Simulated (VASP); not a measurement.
# Al64O (a cell with a defect) in VASP: a series of runs, part 3 of 4

VASP 6.6.1.

### 4 Single point, PBE

File INCAR:

```
SYSTEM = Al64O
  PREC = Accurate
  ENCUT = 520
  EDIFF = 1E-6
  ISMEAR = 1
  SIGMA = 0.1
  LREAL = Auto
  LASPH = .TRUE.
  NELM = 100
  ALGO = Normal
  ISIF = 2
  LWAVE = .FALSE.
  LCHARG = .TRUE.
  GGA = PE
  LELF = .TRUE.
  LVHAR = .TRUE.
  NBANDS = 137
  LUSENCCL = .FALSE.
```

File KPOINTS:

```
Automatic mesh
0
G
  2 2 2
  0 0 0
```

File POSCAR:

```
Al64O
1.0
    0.0000000000      8.0778592000      8.0778592000
    8.0778592000      0.0000000000      8.0778592000
    8.0778592000      8.0778592000      0.0000000000
Al O
64 1
Direct
    0.0013779022     -0.0004692456     -0.0008052257
   -0.0003765849      0.0017125825      0.2487779188
   -0.0022047302      0.0030767434      0.4992110410
   -0.0003819700      0.0017107874      0.7491859353
   -0.0003892120      0.2491079567      0.0013748692
    0.0008364840      0.2503195401      0.2499724184
    0.0008238569      0.2503199115      0.4981691189
   -0.0003925545      0.2491059760      0.7492033285
   -0.0021987261      0.4995486923      0.0027485005
    0.0008452735      0.4984880152      0.2499810841
   -0.0021875846      0.4995489399      0.4991952571
   -0.0014253158      0.4981955491      0.7512619804
   -0.0003809797      0.7495302097      0.0013757977
   -0.0003804845      0.7495286003      0.2487715433
   -0.0013935623      0.7515844049      0.4978372240
   -0.0014103365      0.7515874379      0.7512734934
    0.2504221663     -0.0002548943     -0.0005361569
    0.2500659457      0.0030664684      0.2469568298
    0.2500643983      0.0030777957      0.4992042941
    0.2504246422     -0.0002485807      0.7496749881
    0.2500549279      0.2472928100      0.0027491814
    0.2490141200      0.2503283296      0.2499704377
    0.2500527615      0.2472968333      0.4991891911
    0.2487009182      0.2480605257      0.7512627851
    0.2500507189      0.4995494970      0.0027455913
    0.2500567848      0.4995476400      0.2469638862
    0.2450782381      0.4945473053      0.4942461116
    0.2450838707      0.4945515762      0.7654282957
    0.2504234662      0.7499883756     -0.0005425324
    0.2487073555      0.7515707875      0.2477541327
    0.2450614019      0.7657471301      0.4942494541
    0.2487020942      0.7515828575      0.7512722554
    0.5005212891     -0.0002512423     -0.0005438941
    0.5000381165      0.0017180913      0.2487675819
    0.5005328640     -0.0002420196      0.4995611956
    0.5010115799     -0.0020209562      0.7501480095
    0.5000443063      0.2491070283      0.0013805019
    0.5000427589      0.2491072140      0.2487639299
    0.5021045056      0.2480917840      0.4978309723
    0.5021058055      0.2480790950      0.7512695938
    0.5005046387      0.4999136405     -0.0005503934
    0.5020909500      0.4982010580      0.2477433625
    0.5162744728      0.4945402490      0.4942435119
    0.5020954686      0.4981965395      0.7512694081
    0.5010224739      0.7505238517     -0.0024262617
    0.5020990586      0.7515741918      0.2477626126
    0.5020989348      0.7515800102      0.4978419901
    0.5010166555      0.7505182809      0.7501571704
    0.7500451357     -0.0004580422     -0.0008073921
    0.7500577009     -0.0004559995      0.2504996002
    0.7502814607     -0.0002385533      0.4995699851
    0.7502753947     -0.0002404102      0.7496803113
    0.7500323848      0.2508844175     -0.0008143247
    0.7522320394      0.2491065331      0.2487611445
    0.7535900106      0.2472865583      0.4992055321
    0.7522264067      0.2491026335      0.7492017192
    0.7502602917      0.4999187161     -0.0005465557
    0.7535763931      0.4995507968      0.2469585011
    0.7535806640      0.4995568009      0.4992038608
    0.7502635723      0.4999231108      0.7496665082
    0.7502646246      0.7500027978     -0.0005458129
    0.7522317299      0.7495329951      0.2487641775
    0.7502779944      0.7500118348      0.4995624336
    0.7484646427      0.7505145670      0.7501550658
    0.3128815986      0.5623525228      0.5620337502
```

Potentials or basis: VASP PAW PBE potentials, release 64 (Al, O).

The run is started by

```
> cat potpaw_PBE.64/Al/POTCAR potpaw_PBE.64/O/POTCAR > POTCAR
> mpirun -np 1 vasp_std > vasp.out
```

OUTCAR:

```text
SYSTEM = Al64O
   PREC = Accurate
   ENCUT = 520
   EDIFF = 1E-6
   ISMEAR = 1
   LREAL = Auto
   LASPH = .TRUE.
   NELM = 100
   ISIF = 2
   GGA = PE

 ion  position               nearest neighbor table
   1  0.001  1.000  0.999-  20 2.85  17 2.85  29 2.85   8 2.85   5 2.85  14 2.85  13 2.85   2 2.85
                             4 2.85  50 2.87  49 2.87  53 2.87
   2  1.000  0.002  0.249-  54 2.83   5 2.83  15 2.85  30 2.85  50 2.85   1 2.85   6 2.85  17 2.86
                            51 2.86   3 2.86  18 2.86  14 2.88
   3  0.998  0.003  0.499-  31 2.77  55 2.79   7 2.84   6 2.84  51 2.84  52 2.84   2 2.86   4 2.86
                            15 2.88  16 2.88  18 2.88  19 2.88
   4  1.000  0.002  0.749-  56 2.83   8 2.83  16 2.85  32 2.85  49 2.85   1 2.85   7 2.85  52 2.86
                            20 2.86   3 2.86  19 2.86  13 2.88
   5  1.000  0.249  0.001-  54 2.83   2 2.83  12 2.85  24 2.85   1 2.85  53 2.85   6 2.85  57 2.86
                            17 2.86   9 2.86  21 2.86   8 2.88
   6  0.001  0.250  0.250-  10 2.84  22 2.84   7 2.84  21 2.84   9 2.84  55 2.84   3 2.84  18 2.84
                            58 2.84   2 2.85   5 2.85  54 2.85
   7  0.001  0.250  0.498-  10 2.84   6 2.84  22 2.84  23 2.84  55 2.84  11 2.84   3 2.84  59 2.84
                            19 2.84   4 2.85  56 2.85   8 2.85
   8  1.000  0.249  0.749-  56 2.83   4 2.83  24 2.85  12 2.85  53 2.85   1 2.85   7 2.85  60 2.86
                            20 2.86  11 2.86  23 2.86   5 2.88
   9  0.998  0.500  0.003-  28 2.77  58 2.79  10 2.84   6 2.84  61 2.84  57 2.84  13 2.86   5 2.86
[... 96 lines left out ...]
                            64 2.86  54 2.86   5 2.86  61 2.86
  58  0.754  0.500  0.247-  43 2.77   9 2.79   6 2.84  10 2.84  61 2.84  57 2.84  62 2.86  54 2.86
                            46 2.88  42 2.88  59 2.88  55 2.88
  59  0.754  0.500  0.499-  43 2.77  11 2.79   7 2.84  10 2.84  63 2.84  60 2.84  62 2.86  56 2.86
                            47 2.88  44 2.88  58 2.88  55 2.88
  60  0.750  0.500  0.750-  44 2.84  12 2.84  59 2.84  11 2.84  53 2.85  41 2.85  57 2.85  48 2.86
                            64 2.86  56 2.86   8 2.86  63 2.86
  61  0.750  0.750  0.999-  46 2.84  16 2.84  58 2.84   9 2.84  49 2.85  33 2.85  52 2.85  45 2.86
                            64 2.86  62 2.86  13 2.86  57 2.86
  62  0.752  0.750  0.249-  13 2.83  14 2.83  47 2.85  46 2.85  49 2.85  50 2.85  10 2.85  61 2.86
                            63 2.86  59 2.86  58 2.86  34 2.88
  63  0.750  0.750  0.500-  15 2.84  47 2.84  59 2.84  11 2.84  50 2.85  35 2.85  51 2.85  48 2.86
                            64 2.86  62 2.86  14 2.86  60 2.86
  64  0.748  0.751  0.750-  45 2.83  48 2.83  36 2.83  52 2.86  51 2.86  60 2.86  63 2.86  61 2.86
                            57 2.86  12 2.87  16 2.87  15 2.87
  65  0.313  0.562  0.562-  43 1.90  28 1.90  31 1.90  27 1.90

  LATTYP: Found a face centered cubic cell.
 ALAT       =    16.1557184000

  Lattice vectors:

 A1 = (   0.0000000000,   8.0778592000,   8.0778592000)
 A2 = (   8.0778592000,   0.0000000000,   8.0778592000)
 A3 = (   8.0778592000,   8.0778592000,   0.0000000000)

Analysis of symmetry for initial positions (statically):
=====================================================================
 Subroutine PRICEL returns:
 Original cell was already a primitive cell.

 Routine SETGRP: Setting up the symmetry group for a
 face centered cubic supercell.

 Subroutine GETGRP returns: Found  1 space group operations
 (whereof  1 operations were pure point group operations)
 out of a pool of 48 trial point group operations.

The static configuration has the point symmetry C_1 .

Analysis of symmetry for dynamics (positions and initial velocities):
=====================================================================
 Subroutine PRICEL returns:
 Original cell was already a primitive cell.

 Routine SETGRP: Setting up the symmetry group for a
 face centered cubic supercell.

 Subroutine GETGRP returns: Found  1 space group operations
[... 202 lines left out ...]
 SYSTEM =  Al64O
   PREC   = accura    normal or accurate (medium, high low for compatibility)
   ISTART =      0    job   : 0-new  1-cont  2-samecut
   ICHARG =      2    charge: 1-file 2-atom 10-const
   ISPIN  =      1    spin polarized calculation?
   LNONCOLLINEAR =      F non collinear calculations
   LSORBIT =      F    spin-orbit coupling
   LASPH  =      T    aspherical Exc in radial PAW
   ENCUT  =  520.0 eV  38.22 Ry    6.18 a.u.  21.24 21.24 21.24*2*pi/ulx,y,z
   NELM   =    100;   NELMIN=  2; NELMDL= -5     # of ELM steps
   EDIFF  = 0.1E-05   stopping-criterion for ELM
   LREAL  =      T    real-space projection
   EDIFFG = 0.1E-04   stopping-criterion for IOM
   NSW    =      0    number of steps for IOM
   IBRION =     -1    ionic relax: 0-MD 1-quasi-New 2-CG
   NFREE  =      0    steps in history (QN), initial steepest desc. (CG)
   ISIF   =      2    stress and relaxation
   ISYM   =      2    0-nonsym 1-usesym 2-fastsym
   POTIM  = 0.5000    time-step for ionic-motion
   TEBEG  =    0.0;   TEEND  =   0.0 temperature during run
   PSTRESS=    0.0 pullay stress
   NELECT =     198.0000    total number of electrons
   NUPDOWN=      -1.0000    fix difference up-down
   EMIN   =  10.00;   EMAX   =-10.00  energy-range for DOS
   EFERMI =   0.00;   METHOD = LEGACY
   ISMEAR =     1;   SIGMA  =   0.10  broadening in eV -4-tet -1-fermi 0-gaus
   EFERMI_NEDOS =   21; number of points for ismear=-14 and -15
   IALGO  =     38    algorithm
   IMIX   =      4    mixing-type and parameters
     AMIX     =   0.40;   BMIX     =  1.00
     AMIX_MAG =   1.60;   BMIX_MAG =  1.00
  volume/ion in A,a.u.               =      16.22       109.45
  Fermi-wavevector in a.u.,A,eV,Ry     =   0.937541  1.771696 11.959292  0.878983
  Thomas-Fermi vector in A             =   2.064662
   LORBIT       =      0    0 simple, 1 ext, 2 COOP (PROOUT), +10 PAW based schemes
   GGA     = PE    functional components
   LHFCALC =     F    Hartree Fock is set to
   AEXX    =    0.0000 exact exchange contribution
   IVDW    =     0    specifies the selected vdW correction
   LEPSILON=     F    determine dielectric tensor
   LRPA    =     F    only Hartree local field effects (RPA)
 non-spin polarized calculation
 Methfessel and Paxton  Order N= 1 SIGMA  =   0.10
  energy-cutoff  :      520.00
  volume of cell :     1054.19
 maximum number of plane-waves:     28475
 NGX is ok and might be reduce to    90

 number of electron     197.9999998 magnetization

 Free energy of the ion-electron system (eV)
  ---------------------------------------------------
  ext. energy  EPLUGINS =         0.00000000
  ---------------------------------------------------
  free energy    TOTEN  =      -247.85299041 eV

  energy without entropy =     -247.80650688  energy(sigma->0) =     -247.83749590

 E-fermi :   8.1430     XC(G=0): -10.2334

 val. band max:        7.8935458391   @ k =   0.5000   0.0000   0.5000
 cond. band min:       8.1640218629   @ k =   0.5000   0.0000   0.0000
 fundamental gap:      0.2704760238
 Fermi energy:         8.1430024580

 k-point     1 :       0.0000    0.0000    0.0000
  band No.  band energies     occupation
      1     -13.2418      2.00000
      2      -3.0341      2.00000
      3      -1.5211      2.00000
      4      -1.5210      2.00000
      5      -1.5208      2.00000
      6      -1.4224      2.00000
[... 901 lines left out ...]
    110       8.9711     -0.00000
    111       9.0595     -0.00000
 [bands above 111 left out]

------------------------ aborting loop because EDIFF is reached ----------------------------------------

  FORCE on cell =-STRESS in cart. coord.  units (eV):
  Direction    XX          YY          ZZ          XY          YZ          ZX
  --------------------------------------------------------------------------------------
  -------------------------------------------------------------------------------------
  Total        4.7495062      4.7436187      4.7471210      0.0058440     -0.0098980      0.0070712
  in kB        7.2183878      7.2094398      7.2147627      0.0088817     -0.0150432      0.0107469
  external PRESSURE =       7.2141968 kB  Pullay stress =       0.0000000 kB

 VOLUME and BASIS-vectors are now :
 -----------------------------------------------------------------------------
  energy-cutoff  :      520.00
  volume of cell :     1054.19
      direct lattice vectors                 reciprocal lattice vectors
     0.000000000  8.077859200  8.077859200    -0.061897588  0.061897588  0.061897588
     8.077859200  0.000000000  8.077859200     0.061897588 -0.061897588  0.061897588
     8.077859200  8.077859200  0.000000000     0.061897588  0.061897588 -0.061897588

 POSITION                                       TOTAL-FORCE (eV/Angst)
 -----------------------------------------------------------------------------------
     16.14542      8.08249      8.08520        -0.000989     -0.001057      0.000142
      2.02343     10.08441      8.08865        -0.000237     -0.001901     -0.001861
      4.05741     12.09261      8.08490         0.002273     -0.003695      0.000252
      6.06564     14.12659      8.08859         0.002141     -0.000356     -0.002127
      2.02336      8.08582     10.08697        -0.000074     -0.002237     -0.002291
      4.04129      2.02600      2.02880         0.000530      0.000580      0.001637
[... 57 lines left out ...]
     12.12220     12.10564     12.10854        -0.001136      0.002314      0.001260
      9.08263      7.06744      7.07002         0.001012     -0.000299     -0.001796
 -----------------------------------------------------------------------------------
    total drift:                                0.014072     -0.009986     -0.008460

  FREE ENERGIE OF THE ION-ELECTRON SYSTEM (eV)
  ---------------------------------------------------
  free  energy   TOTEN  =      -247.8529904112 eV

  energy  without entropy=     -247.8065068838  energy(sigma->0) =     -247.83749590
```

It took 8.6 min on 1 × NVIDIA H100 80GB with 1 thread of AMD EPYC 7R13 (Zen 3), shared host; peak memory 2.3 GiB.

Results:

```yaml
Free_energy: -247.8530 eV
Pressure: 0.7 GPa
Largest_force: 0.008 eV/Å
Band_gap_on_the_k_mesh: zero (bands 99 and 100 overlap by 0.84 eV)
```

Forces on the atoms (eV/Å):
```
Al  -0.001 -0.001  0.000
Al   0.000 -0.002 -0.002
Al   0.002 -0.004  0.000
Al   0.002  0.000 -0.002
Al   0.000 -0.002 -0.002
Al   0.001  0.001  0.002
Al  -0.002  0.001  0.002
Al   0.000 -0.001 -0.002
Al   0.003  0.000 -0.004
Al  -0.002  0.000  0.000
Al   0.001 -0.003 -0.003
Al  -0.001  0.001  0.001
Al   0.002 -0.002 -0.001
Al   0.000 -0.002  0.000
Al   0.000  0.001  0.001
Al  -0.002  0.000  0.000
Al   0.001  0.000  0.001
Al   0.003  0.000  0.001
Al   0.000 -0.002  0.001
Al   0.000  0.000  0.001
Al   0.001  0.002  0.000
Al  -0.001  0.004  0.002
Al  -0.001 -0.002  0.000
Al   0.001  0.000  0.002
Al   0.000  0.002 -0.002
Al  -0.002  0.000 -0.002
Al  -0.003 -0.002 -0.002
Al   0.002  0.004 -0.003
Al  -0.001 -0.001 -0.001
Al   0.002  0.001  0.000
Al   0.001 -0.003  0.004
Al  -0.001  0.000 -0.001
Al   0.003 -0.001  0.000
Al   0.000 -0.001  0.001
Al   0.003 -0.001 -0.001
Al  -0.002  0.002  0.001
Al  -0.001 -0.001  0.000
Al  -0.002 -0.001 -0.001
Al   0.000  0.000  0.001
Al   0.000  0.000  0.002
Al   0.002  0.000 -0.001
Al   0.000  0.003  0.000
Al  -0.003  0.005  0.005
Al  -0.002  0.000  0.001
Al  -0.002  0.001  0.002
Al   0.000  0.002  0.001
Al  -0.001  0.000  0.000
Al  -0.001  0.001  0.001
Al   0.001  0.001  0.000
Al  -0.001 -0.003  0.001
Al   0.001  0.001  0.000
Al   0.000  0.000  0.001
Al  -0.001  0.001 -0.002
Al   0.001  0.001  0.000
Al   0.001 -0.002  0.000
Al   0.001  0.000  0.000
Al   0.000  0.000  0.002
Al   0.000  0.000 -0.002
Al   0.000 -0.001 -0.001
Al  -0.001  0.001  0.001
Al  -0.001  0.000  0.000
Al   0.001  0.000  0.000
Al   0.000  0.001 -0.001
Al  -0.001  0.002  0.001
O    0.001  0.000 -0.002
```

[end of part 3 of 4]

The gap in the log of VASP goes by the Fermi energy; the results here count the filled bands.